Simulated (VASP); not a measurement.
The system is Au.

```xyz
1
Lattice="0.0000 2.0350 2.0350 2.0350 0.0000 2.0350 2.0350 2.0350 0.0000" Properties=species:S:1:pos:R:3 pbc="T T T"
Au    0.0000    0.0000    0.0000
```

Base run:

| Property | Result |
| --- | --- |
| Program | VASP 6.6.1 |
| Functional | PBE |
| Potentials or basis | VASP PAW PBE potentials, release 64 (Au) |
| Cutoff | 500 eV |
| k mesh | 14 × 14 × 14 |
| Occupations | gaussian, width 0.1 eV |
| Spin | no spin polarisation |

Its results: band gap on the k mesh zero (an odd number of electrons rules out a gap without spin polarisation); pressure 10.5 GPa.

Task: After a change of settings the same cell gave: band gap on the k mesh zero (an odd number of electrons rules out a gap without spin polarisation); pressure 11.9 GPa. Which change was it?
A. k mesh from 14 × 14 × 14 to 24 × 24 × 24
B. k mesh from 14 × 14 × 14 to 28 × 28 × 28
C. k mesh from 14 × 14 × 14 to 18 × 18 × 18
D. k mesh from 14 × 14 × 14 to 6 × 6 × 6

Result: D.

Caveats: some runs use coarse meshes; spin-orbit coupling is left out, which moves the levels of the heavy elements; the cell stands under pressure (at least some runs).

Time and hardware: 6 timed runs behind this (PBE single point) took 3.5 to 89 s of wall time each (median 31 s), on one MPI rank of Intel Xeon (Emerald Rapids) or Intel Xeon 8481C. Launch command: `mpirun -np 1 vasp_std > vasp.out`. The hosts were shared with other jobs, which can slow a run.
